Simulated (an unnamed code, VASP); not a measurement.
Two plane-wave programs on BaC2

The input INCAR:

```
SYSTEM = BaC2
PREC = Accurate ; ENCUT = 600
EDIFF = 1E-6 ; ISMEAR = 0
SIGMA = 0.1 ; LREAL = .False.
LASPH = .True. ; NELM = 120
ALGO = Normal ; ISIF = 2
LWAVE = .False. ; LCHARG = .False.
NBANDS = 27 ; GGA_COMPAT = .False.
```

File KPOINTS:

```
Automatic mesh
0
Gamma
  4 4 4
  0 0 0
```

File POSCAR:

```
BaC2
1.0
    3.8304700000     -2.3886270000      0.0000000000
    3.8304700000      2.3886270000      0.0000000000
   -2.8809290000      0.0000000000      7.8273930000
Ba C
2 4
Direct
    0.8102100000      0.1897900000      0.7500000000
    0.1897900000      0.8102100000      0.2500000000
    0.5859720000      0.8932780000      0.9455270000
    0.1067220000      0.4140280000      0.5544730000
    0.8932780000      0.5859720000      0.4455270000
    0.4140280000      0.1067220000      0.0544730000
```

Input for the unnamed code:

```yaml
crystal:
  lattice:
    - [3.83047, -2.388627, 0.0]
    - [3.83047, 2.388627, 0.0]
    - [-2.880929, 0.0, 7.827393]
  atoms:
    - { symbol: Ba, position: [0.81021, 0.18979, 0.75] }
    - { symbol: Ba, position: [0.18979, 0.81021, 0.25] }
    - { symbol: C, position: [0.585972, 0.893278, 0.945527] }
    - { symbol: C, position: [0.106722, 0.414028, 0.554473] }
    - { symbol: C, position: [0.893278, 0.585972, 0.445527] }
    - { symbol: C, position: [0.414028, 0.106722, 0.054473] }
basis:
  ecutwfc: 420
kpoints:
  mp_grid: { grid: [4, 4, 4] }
hamiltonian:
  xc: lda
  pseudopotentials: { kind: paw, paw: { folder: soft_1 } }
scf:
  occupations: { method: gaussian, width: 0.1 }
output:
  forces: true
  stress: true
  eigenvalues: true
```

Alike in both runs: task single point; functional LDA; k mesh 4 × 4 × 4; occupations gaussian, width 0.1 eV; no spin polarisation.

```csv
,VASP,unnamed code
version,VASP 6.6.1,unnamed code
potentials or method,"VASP PAW LDA potentials, release 64 (Ba_sv, C), cutoff 600 eV","scalar-relativistic, plane waves, PAW"
valence electrons in the cell,36,36
```

The unnamed code gave:

| Quantity | Value |
| --- | --- |
| gap on the k mesh at the Fermi level (eV) | 2.00 |
| least direct gap on the mesh (eV) | 2.05 |
| pressure (GPa) | -4.2 |
| traceless stress, the component that is largest in VASP (GPa) | 0.58 |
| rms of the force components (eV/Å) | 0.268 |

Q: Estimate VASP's values.

A: gap on the k mesh at the Fermi level (eV): 1.96; least direct gap on the mesh (eV): 2.01; pressure (GPa): -3.6; traceless stress, the component that is largest in VASP (GPa): 0.52; rms of the force components (eV/Å): 0.237.

LDA's correlation is that of Perdew and Zunger in VASP and of Perdew and Wang (1992) in the unnamed code. Atom by atom the forces differ by 0.031 eV/Å (rms over components).

Neither program's run includes spin-orbit coupling.

How long it took:

- unnamed code: 1.9 s of wall time on 4 threads of an Arm Neoverse V1, started by `dft run input.yaml --threads 4 --pin off --max-ram 10240MiB --backend cpu --events-out ev --progress --plain --runs-dir out`.

Each time is that of a single run on a shared host, so it is rough. A run may also have computed things that aren't shown. The unnamed code was a development build. These times show the scale of the cost.
